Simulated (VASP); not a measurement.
# BaTe (P6_3/mmc) in VASP: further runs

Aim: see how the results for BaTe move with the level of theory and the settings. Levels: LDA, PBEsol, PBE. Tasks: single point.

All numbers are computed with VASP 6.6.1; they aren't measurements. Logs are shortened: lines on timing, memory, paths and dates and some standing lists are left out, and cuts for length are marked.

## (1) The cell of the first run

Symmetry: P6_3/mmc, No. 194, hexagonal system. The conventional cell has a = 4.757 Å, b = 4.757 Å, c = 8.368 Å, α = 90.00°, β = 90.00°, γ = 120.00°. Within 4.5 Å of Ba (site symmetry -3m) lie 6 Te at 3.45 Å and 2 Ba at 4.18 Å. Within 4.5 Å of Te (site symmetry -6m2) lie 6 Ba at 3.45 Å.

## (2) Single point, LDA

INCAR reads:

```
  ALGO = Normal
  EDIFF = 1E-7
  ENCUT = 520
  ISIF = 2
  ISMEAR = -1
  LASPH = T
  LCHARG = F
  LREAL = F
  LWAVE = F
  NBANDS = 24
  NELM = 60
  PREC = Accurate
  SIGMA = 0.02
```

KPOINTS reads:

```
k-points
0
Gamma
  6 6 4
```

POSCAR reads:

```
BaTe
1.0
    4.7568914759      0.0000000000      0.0000000000
   -2.3784457380      4.1195888612      0.0000000000
    0.0000000000      0.0000000000      8.3684910777
Ba Te
2 2
Direct
    0.0000000000      0.0000000000      0.0000000000
    0.0000000000      0.0000000000      0.5000000000
    0.3333333333      0.6666666667      0.2500000000
    0.6666666667      0.3333333333      0.7500000000
```

Potentials or basis: VASP PAW LDA potentials, release 64 (Ba_sv, Te).

Launch:

```console
$ cat potpaw_LDA.64/Ba_sv/POTCAR potpaw_LDA.64/Te/POTCAR > POTCAR
$ mpirun -np 1 vasp_std > vasp.out
```

OUTCAR:

```text
EDIFF = 1E-7
   ENCUT = 520
   ISIF = 2
   ISMEAR = -1
   LASPH = T
   LREAL = F
   NELM = 60
   PREC = Accurate

 ion  position               nearest neighbor table
   1  0.000  0.000  0.000-   3 3.45   4 3.45   4 3.45   3 3.45   4 3.45   3 3.45   2 4.18   2 4.18

   2  0.000  0.000  0.500-   3 3.45   4 3.45   4 3.45   3 3.45   4 3.45   3 3.45   1 4.18   1 4.18

   3  0.333  0.667  0.250-   1 3.45   2 3.45   1 3.45   2 3.45   1 3.45   2 3.45
   4  0.667  0.333  0.750-   1 3.45   2 3.45   1 3.45   2 3.45   1 3.45   2 3.45

  LATTYP: Found a hexagonal cell.
 ALAT       =     4.7568914759
 C/A-ratio  =     1.7592352317

  Lattice vectors:

 A1 = (   4.7568914759,   0.0000000000,   0.0000000000)
 A2 = (  -2.3784457380,   4.1195888612,   0.0000000000)
 A3 = (   0.0000000000,   0.0000000000,   8.3684910777)

Analysis of symmetry for initial positions (statically):
=====================================================================
 Subroutine PRICEL returns:
 Original cell was already a primitive cell.

 Routine SETGRP: Setting up the symmetry group for a
 hexagonal supercell.

 Subroutine GETGRP returns: Found 24 space group operations
 (whereof 12 operations were pure point group operations)
 out of a pool of 24 trial point group operations.

The static configuration has the point symmetry D_3d.
 The point group associated with its full space group is D_6h.

Analysis of symmetry for dynamics (positions and initial velocities):
=====================================================================
 Subroutine PRICEL returns:
 Original cell was already a primitive cell.

 Routine SETGRP: Setting up the symmetry group for a
 hexagonal supercell.

 Subroutine GETGRP returns: Found 24 space group operations
 (whereof 12 operations were pure point group operations)
 out of a pool of 24 trial point group operations.

The dynamic configuration has the point symmetry D_3d.
 The point group associated with its full space group is D_6h.

 Subroutine INISYM returns: Found 24 space group operations
 (whereof 12 operations are pure point group operations),
 and found     1 'primitive' translations

----------------------------------------------------------------------------------------

                                     Primitive cell

  volume of cell :     163.9926

  direct lattice vectors                    reciprocal lattice vectors
     4.756891476  0.000000000  0.000000000     0.210221319  0.121371335  0.000000000
    -2.378445738  4.119588861  0.000000000     0.000000000  0.242742670  0.000000000
     0.000000000  0.000000000  8.368491078     0.000000000  0.000000000  0.119495855

  length of vectors
     4.756891476  4.756891476  8.368491078     0.242742670  0.242742670  0.119495855

  position of ions in fractional coordinates (direct lattice)
     0.000000000  0.000000000  0.000000000
     0.000000000  0.000000000  0.500000000
     0.333333333  0.666666667  0.250000000
     0.666666667  0.333333333  0.750000000

  ion indices of the primitive-cell ions
   primitive index   ion index
                 1           1
                 2           2
                 3           3
                 4           4

----------------------------------------------------------------------------------------

 KPOINTS: k-points

Automatic generation of k-mesh.
 Grid dimensions read from file:
 generate k-points for:    6    6    4

 Generating k-lattice:

  Cartesian coordinates                     Fractional coordinates (reciprocal lattice)
     0.035036886  0.020228556  0.000000000     0.166666667  0.000000000  0.000000000
     0.000000000  0.040457112  0.000000000     0.000000000  0.166666667  0.000000000
     0.000000000  0.000000000  0.029873964     0.000000000  0.000000000  0.250000000

  Length of vectors
     0.040457112  0.040457112  0.029873964

  Shift w.r.t. Gamma in fractional coordinates (k-lattice)
     0.000000000  0.000000000  0.000000000

 Subroutine IBZKPT returns following result:
 ===========================================

 Found     21 irreducible k-points:

 Following reciprocal coordinates:
            Coordinates               Weight
  0.000000  0.000000  0.000000      1.000000
  0.166667 -0.000000  0.000000      6.000000
  0.333333 -0.000000  0.000000      6.000000
  0.500000 -0.000000  0.000000      3.000000
  0.166667  0.166667  0.000000      6.000000
  0.333333  0.166667  0.000000     12.000000
[... 13 lines left out ...]
  0.333333  0.166667  0.500000     12.000000
  0.333333  0.333333  0.500000      2.000000
   k-points           NKPTS =     21   k-points in BZ     NKDIM =     21   number of bands    NBANDS=     24
   number of dos      NEDOS =    301   number of ions     NIONS =      4
   total plane-waves  NPLWV =  82944
   dimension x,y,z NGX =    36 NGY =   36 NGZ =   64
   dimension x,y,z NGXF=    72 NGYF=   72 NGZF=  128
   ions per type =               2   2
   NGX,Y,Z   is equivalent  to a cutoff of  12.58, 12.58, 12.71 a.u.
[... 66 lines left out ...]
 k-point     1 :       0.0000    0.0000    0.0000
  band No.  band energies     occupation
      1     -24.5562      2.00000
      2     -24.5199      2.00000
      3     -10.4165      2.00000
      4      -9.7399      2.00000
      5      -9.7399      2.00000
      6      -9.6717      2.00000
[... 16 lines left out ...]
     23       6.6561      0.00000
     24       7.7377      0.00000

 k-point     2 :       0.1667   -0.0000    0.0000
  band No.  band energies     occupation
      1     -24.5521      2.00000
      2     -24.5163      2.00000
      3     -10.3535      2.00000
      4      -9.8815      2.00000
      5      -9.7578      2.00000
      6      -9.7385      2.00000
[... 16 lines left out ...]
     23       7.5976      0.00000
     24       7.6342      0.00000

 k-point     3 :       0.3333   -0.0000    0.0000
  band No.  band energies     occupation
      1     -24.5439      2.00000
      2     -24.5092      2.00000
      3     -10.2401      2.00000
      4     -10.0923      2.00000
      5      -9.8669      2.00000
      6      -9.7930      2.00000
[... 16 lines left out ...]
     23       7.5540      0.00000
     24       7.8016      0.00000

 k-point     4 :       0.5000   -0.0000    0.0000
  band No.  band energies     occupation
      1     -24.5398      2.00000
      2     -24.5057      2.00000
      3     -10.2671      2.00000
      4     -10.0901      2.00000
      5      -9.9286      2.00000
      6      -9.8104      2.00000
[... 16 lines left out ...]
     23       7.5228      0.00000
     24       8.1825      0.00000

 k-point     5 :       0.1667    0.1667    0.0000
  band No.  band energies     occupation
      1     -24.5460      2.00000
      2     -24.5110      2.00000
      3     -10.2540      2.00000
      4     -10.0417      2.00000
      5      -9.8225      2.00000
      6      -9.8089      2.00000
[... 16 lines left out ...]
     23       7.4208      0.00000
     24       7.9259      0.00000

 k-point     6 :       0.3333    0.1667    0.0000
  band No.  band energies     occupation
      1     -24.5398      2.00000
      2     -24.5057      2.00000
      3     -10.1984      2.00000
      4     -10.1050      2.00000
      5      -9.8950      2.00000
      6      -9.8861      2.00000
[... 16 lines left out ...]
     23       7.5467      0.00000
     24       8.0876      0.00000
[... 298 lines left out ...]
 k-point    18 :       0.5000   -0.0000    0.5000
  band No.  band energies     occupation
      1     -24.5228      2.00000
      2     -24.5228      2.00000
      3     -10.0977      2.00000
      4     -10.0977      2.00000
      5      -9.8634      2.00000
      6      -9.8634      2.00000
[... 16 lines left out ...]
     23       7.7798      0.00000
     24       7.7845      0.00000

 k-point    19 :       0.1667    0.1667    0.5000
  band No.  band energies     occupation
      1     -24.5286      2.00000
      2     -24.5286      2.00000
      3     -10.0248      2.00000
      4     -10.0248      2.00000
      5      -9.8627      2.00000
      6      -9.8627      2.00000
[... 16 lines left out ...]
     23       7.2012      0.00000
     24       7.2012      0.00000

 k-point    20 :       0.3333    0.1667    0.5000
  band No.  band energies     occupation
      1     -24.5228      2.00000
      2     -24.5228      2.00000
      3     -10.0571      2.00000
      4     -10.0571      2.00000
      5      -9.8650      2.00000
      6      -9.8650      2.00000
[... 16 lines left out ...]
     23       7.8137      0.00000
     24       7.8137      0.00000

 k-point    21 :       0.3333    0.3333    0.5000
  band No.  band energies     occupation
      1     -24.5209      2.00000
      2     -24.5209      2.00000
      3     -10.0195      2.00000
      4     -10.0195      2.00000
      5      -9.8998      2.00000
      6      -9.8998      2.00000
[... 16 lines left out ...]
     23       7.4716      0.00000
     24       7.4716      0.00000

------------------------ aborting loop because EDIFF is reached ----------------------------------------

  FORCE on cell =-STRESS in cart. coord.  units (eV):
  Direction    XX          YY          ZZ          XY          YZ          ZX
  --------------------------------------------------------------------------------------
  -------------------------------------------------------------------------------------
  Total        0.4640130      0.4640130      0.5437395     -0.0000000     -0.0000000     -0.0000000
  in kB        4.5333205      4.5333205      5.3122343     -0.0000000     -0.0000000     -0.0000000
  external PRESSURE =       4.7929585 kB  Pullay stress =       0.0000000 kB

 VOLUME and BASIS-vectors are now :
 -----------------------------------------------------------------------------
  energy-cutoff  :      520.00
  volume of cell :      163.99
      direct lattice vectors                 reciprocal lattice vectors
     4.756891476  0.000000000  0.000000000     0.210221319  0.121371335  0.000000000
    -2.378445738  4.119588861  0.000000000     0.000000000  0.242742670  0.000000000
     0.000000000  0.000000000  8.368491078     0.000000000  0.000000000  0.119495855

 POSITION                                       TOTAL-FORCE (eV/Angst)
 -----------------------------------------------------------------------------------
      0.00000      0.00000      0.00000        -0.000000      0.000000      0.000000
      0.00000      0.00000      4.18425         0.000000      0.000000      0.000000
     -0.00000      2.74639      2.09212        -0.000000      0.000000     -0.000000
      2.37845      1.37320      6.27637         0.000000     -0.000000      0.000000
 -----------------------------------------------------------------------------------
    total drift:                               -0.000000      0.000000     -0.000000

  FREE ENERGIE OF THE ION-ELECTRON SYSTEM (eV)
  ---------------------------------------------------
  free  energy   TOTEN  =       -18.8956872319 eV

  energy  without entropy=      -18.8956872319  energy(sigma->0) =      -18.89568723
```

It took 28 s on 1 thread of Intel Xeon 6975P-C (Granite Rapids), shared host; peak memory 0.26 GiB.

Results:

```yaml
Free_energy: -18.8957 eV
Pressure: 0.5 GPa
Band_gap_on_the_k_mesh: 1.39 eV (least direct gap 1.43 eV)
```

Stress tensor (GPa, compression positive):
```
0.45 0.00 0.00
0.00 0.45 0.00
0.00 0.00 0.53
```

Caveat: spin-orbit coupling is left out, which moves the levels of the heavy elements. A k mesh can miss the band edges.

## (3) Single point, PBEsol

This run uses another cell than the first one, of 42.36 Å³/atom.

INCAR reads:

```
PREC = Accurate
ENCUT = 520
EDIFF = 1E-6
ISMEAR = -1
SIGMA = 0.02
LREAL = F
LASPH = T
NELM = 100
ALGO = Normal
ISIF = 2
LWAVE = F
LCHARG = T
GGA = PS
LELF = T
LVHAR = T
NBANDS = 24
```

KPOINTS reads:

```
regular mesh
0
Gamma
  6 6 4
```

POSCAR reads:

```
BaTe
1.0
    4.8084270575      0.0000000000      0.0000000000
   -2.4042135287      4.1642199840      0.0000000000
    0.0000000000      0.0000000000      8.4612441396
Ba Te
2 2
Direct
    0.0000000000      0.0000000000      0.0000000000
    0.0000000000      0.0000000000      0.5000000000
    0.3333333333      0.6666666667      0.2500000000
    0.6666666667      0.3333333333      0.7500000000
```

Potentials or basis: VASP PAW PBE potentials, release 64 (Ba_sv, Te).

Launch:

```console
$ cat potpaw_PBE.64/Ba_sv/POTCAR potpaw_PBE.64/Te/POTCAR > POTCAR
$ mpirun -np 1 vasp_std > vasp.out
```

It took 28 s on 1 thread of Intel Xeon 6975P-C (Granite Rapids), shared host; peak memory 0.31 GiB.

Results (log left out):

* Free energy: -18.0687 eV
* Pressure: 0.4 GPa
* Band gap on the k mesh: 1.49 eV (least direct gap 1.54 eV)

Levels at points of the mesh, in eV from the valence-band top:
| k point | band 13 | band 14 | band 15 | band 16 | band 17 | band 18 | band 19 | band 20 |
| --- | --- | --- | --- | --- | --- | --- | --- | --- |
| (0.00, 0.00, 0.00) | -1.08 | -0.26 | 0.00 | 0.00 | 1.54 | 2.76 | 2.98 | 2.98 |
| (0.50, 0.00, 0.00) | -1.22 | -1.12 | -0.78 | -0.38 | 1.49 | 2.87 | 4.50 | 4.64 |
| (0.00, 0.00, 0.50) | -0.63 | -0.63 | -0.63 | -0.63 | 2.91 | 2.91 | 3.53 | 3.53 |
| (0.50, 0.00, 0.50) | -1.08 | -1.08 | -0.83 | -0.83 | 2.35 | 2.35 | 4.16 | 4.16 |

Caveat: the PAW data sets were made with another functional, which shifts forces and pressure a little; spin-orbit coupling is left out, which moves the levels of the heavy elements. A k mesh can miss the band edges.

## (4) Single point, PBE

This run uses another cell than the first one, of 44.57 Å³/atom.

INCAR reads:

```
SYSTEM = BaTe
ALGO = Normal
EDIFF = 1E-6
ENCUT = 520
GGA = PE
ISIF = 2
ISMEAR = -1
LASPH = .True.
LCHARG = .True.
LELF = .True.
LREAL = .False.
LVHAR = .True.
LWAVE = .False.
NBANDS = 24
NELM = 80
PREC = Accurate
SIGMA = 0.02
```

KPOINTS reads:

```
k-points
0
Gamma
  6 6 4
  0 0 0
```

POSCAR reads:

```
BaTe
1.0
    4.8950485756      0.0000000000      0.0000000000
   -2.4475242878      4.2392364192      0.0000000000
    0.0000000000      0.0000000000      8.5909516559
Ba Te
2 2
Direct
    0.0000000000      0.0000000000      0.0000000000
    0.0000000000      0.0000000000      0.5000000000
    0.3333333333      0.6666666667      0.2500000000
    0.6666666667      0.3333333333      0.7500000000
```

Launch:

```console
$ cat potpaw_PBE.64/Ba_sv/POTCAR potpaw_PBE.64/Te/POTCAR > POTCAR
$ mpirun -np 1 vasp_std > vasp.out
```

Wall time 31 s (1 thread of Intel Xeon 6975P-C (Granite Rapids), shared host); peak memory 0.31 GiB.

The run converged. Its results:

```yaml
Free_energy: -16.9632 eV
Pressure: 0.4 GPa
Band_gap_on_the_k_mesh: 1.67 eV (least direct gap 1.71 eV)
```

Levels at points of the mesh, in eV from the valence-band top:
| k point | band 14 | band 15 | band 16 | band 17 | band 18 | band 19 |
| --- | --- | --- | --- | --- | --- | --- |
| (0.00, 0.00, 0.00) | -0.25 | 0.00 | 0.00 | 1.71 | 2.72 | 3.05 |
| (0.50, 0.00, 0.00) | -1.06 | -0.77 | -0.37 | 1.67 | 2.97 | 4.43 |
| (0.00, 0.00, 0.50) | -0.57 | -0.57 | -0.57 | 2.98 | 2.98 | 3.56 |
| (0.50, 0.00, 0.50) | -1.00 | -0.76 | -0.76 | 2.47 | 2.47 | 4.16 |

Caveat: spin-orbit coupling is left out, which moves the levels of the heavy elements.

## (5) Single point, PBE

This run uses another cell than the first one, of 44.54 Å³/atom.

INCAR reads:

```
SYSTEM = BaTe
PREC = Accurate
ENCUT = 520
EDIFF = 1E-7
ISMEAR = -1
SIGMA = 0.02
LREAL = .FALSE.
LASPH = .TRUE.
NELM = 60
ALGO = Normal
ISIF = 2
LWAVE = .FALSE.
LCHARG = .FALSE.
GGA = PE
NBANDS = 24
```

KPOINTS reads:

```
regular mesh
0
G
  6 6 4
  0 0 0
```

POSCAR reads:

```
BaTe
1.0
    4.8953715718      0.0000000000      0.0000000000
   -2.4476857859      4.2395161422      0.0000000000
    0.0000000000      0.0000000000      8.5840689438
Ba Te
2 2
Direct
    0.0000000000      0.0000000000      0.0000000000
    0.0000000000      0.0000000000      0.5000000000
    0.3333333333      0.6666666667      0.2500000000
    0.6666666667      0.3333333333      0.7500000000
```

Launch:

```console
$ cat potpaw_PBE.64/Ba_sv/POTCAR potpaw_PBE.64/Te/POTCAR > POTCAR
$ mpirun -np 1 vasp_std > vasp.out
```

It took 34 s on 1 thread of Intel Xeon 6975P-C (Granite Rapids), shared host; peak memory 0.31 GiB.

Results (log left out):

```yaml
Free_energy: -16.9629 eV
Pressure: 0.4 GPa
Band_gap_on_the_k_mesh: 1.67 eV (least direct gap 1.72 eV)
```

Stress tensor (GPa, compression positive):
```
0.35 0.00 0.00
0.00 0.35 0.00
0.00 0.00 0.44
```

Levels at points of the mesh, in eV from the valence-band top:
| k point | band 13 | band 14 | band 15 | band 16 | band 17 | band 18 | band 19 | band 20 |
| --- | --- | --- | --- | --- | --- | --- | --- | --- |
| (0.00, 0.00, 0.00) | -0.98 | -0.24 | 0.00 | 0.00 | 1.72 | 2.73 | 3.05 | 3.05 |
| (0.50, 0.00, 0.00) | -1.10 | -1.06 | -0.76 | -0.37 | 1.67 | 2.97 | 4.44 | 4.52 |
| (0.00, 0.00, 0.50) | -0.57 | -0.57 | -0.57 | -0.57 | 2.98 | 2.98 | 3.56 | 3.56 |
| (0.50, 0.00, 0.50) | -0.99 | -0.99 | -0.76 | -0.76 | 2.47 | 2.47 | 4.16 | 4.16 |

Caveat: spin-orbit coupling is left out, which moves the levels of the heavy elements.

## (6) The runs side by side

```csv
level,potentials or basis,cell,gap on the mesh (eV),pressure (GPa)
LDA,"VASP PAW LDA potentials, release 64 (Ba_sv, Te)","a = 4.757, b = 4.757, c = 8.368 Å, angles 90.0, 90.0, 120.0°, 4 atoms",1.39,0.5
PBEsol,"VASP PAW PBE potentials, release 64 (Ba_sv, Te)","a = 4.808, b = 4.808, c = 8.461 Å, angles 90.0, 90.0, 120.0°, 4 atoms",1.49,0.4
PBE,"VASP PAW PBE potentials, release 64 (Ba_sv, Te)","a = 4.895, b = 4.895, c = 8.591 Å, angles 90.0, 90.0, 120.0°, 4 atoms",1.67,0.4
PBE,"VASP PAW PBE potentials, release 64 (Ba_sv, Te)","a = 4.895, b = 4.895, c = 8.584 Å, angles 90.0, 90.0, 120.0°, 4 atoms",1.67,0.4
```

Alike in all rows: task single point; no spin polarisation; k mesh 6 × 6 × 4; cutoff (eV) 520; smearing fermi-dirac 0.02 eV.

Caveats: spin-orbit coupling is left out, which moves the levels of the heavy elements; the PAW data sets were made with another functional, which shifts forces and pressure a little (at least some runs).

Total energies depend on the potentials used, so only differences within one code and one set of settings carry meaning.
